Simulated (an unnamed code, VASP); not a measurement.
**TiB2: VASP beside the unnamed code**

INCAR

```
PREC = Accurate ; ENCUT = 520
EDIFF = 1E-6 ; ISMEAR = 0
SIGMA = 0.15 ; LREAL = False
LASPH = True ; NELM = 100
ALGO = Fast ; ISIF = 2
LWAVE = False ; LCHARG = True
GGA = PE ; LELF = True
LVHAR = True ; NBANDS = 37
```

File KPOINTS:

```
regular mesh
0
Gamma
  15 15 4
```

File POSCAR:

```
TiB2
1.0
   -1.5160209380     -2.6258252899      0.0000000000
    1.5160209380     -2.6258252899      0.0000000000
    0.0000000000      0.0000000000     10.4702647790
Ti B
3 6
Direct
    0.0000000000      0.0000000000      0.8466116566
    0.0000000000      0.0000000000      0.2308828931
    0.0000000000      0.0000000000      0.5387472749
    0.6666666667      0.6666666667      0.0769507022
    0.6666666667      0.6666666667      0.3848150840
    0.6666666667      0.6666666667      0.6926794657
    0.3333333333      0.3333333333      0.0769507022
    0.3333333333      0.3333333333      0.3848150840
    0.3333333333      0.3333333333      0.6926794657
```

Input for the unnamed code:

```yaml
crystal:
  lattice:
    - [-1.516020938, -2.6258252899, 0.0]
    - [1.516020938, -2.6258252899, 0.0]
    - [0.0, 0.0, 10.470264779]
  atoms:
    - { symbol: Ti, position: [0.0, 0.0, 0.8466116566] }
    - { symbol: Ti, position: [0.0, 0.0, 0.2308828931] }
    - { symbol: Ti, position: [0.0, 0.0, 0.5387472749] }
    - { symbol: B, position: [0.6666666667, 0.6666666667, 0.0769507022] }
    - { symbol: B, position: [0.6666666667, 0.6666666667, 0.384815084] }
    - { symbol: B, position: [0.6666666667, 0.6666666667, 0.6926794657] }
    - { symbol: B, position: [0.3333333333, 0.3333333333, 0.0769507022] }
    - { symbol: B, position: [0.3333333333, 0.3333333333, 0.384815084] }
    - { symbol: B, position: [0.3333333333, 0.3333333333, 0.6926794657] }
basis:
  ecutwfc: 520.0
kpoints:
  mp_grid: { grid: [15, 15, 4] }
hamiltonian:
  xc: pbe
scf:
  occupations: { method: gaussian, width: 0.15 }
output:
  forces: true
  stress: true
  eigenvalues: true
```

Alike in both runs: task single point; functional PBE; k mesh 15 × 15 × 4; occupations gaussian, width 0.15 eV; no spin polarisation.

|  | VASP | unnamed code |
| --- | --- | --- |
| version | VASP 6.6.1 | unnamed code |
| potentials or method | VASP PAW PBE potentials, release 64 (Ti_sv, B) | scalar-relativistic, plane waves, PAW |
| plane-wave cutoff (eV) | 520 | 520 |
| valence electrons in the cell | 54 | 54 |

VASP gave:

- gap on the k mesh at the Fermi level (eV): none
- pressure (GPa): -6.7
- traceless stress, the component that is largest in VASP (GPa): -9.48
- rms of the force components (eV/Å): 0.446

Task: What did the unnamed code give for the same quantities?

Result: gap on the k mesh at the Fermi level (eV): none; pressure (GPa): -6.7; traceless stress, the component that is largest in VASP (GPa): -9.48; rms of the force components (eV/Å): 0.443.

Atom by atom the forces differ by 0.004 eV/Å (rms over components). A gap of «none» marks a metal or a gap that the smearing closes.

How long it took:

- unnamed code: 14 s of wall time on 2 threads of an Arm Neoverse V1, started by `dft run input.yaml --threads 2 --pin off --max-ram 4096MiB --backend cpu --events-out ev --progress --plain --runs-dir out`.

Each time is that of a single run on a host shared with other jobs, which can slow it. A run may also have computed things that aren't shown. The unnamed code was a development build. These times show the scale of the cost.
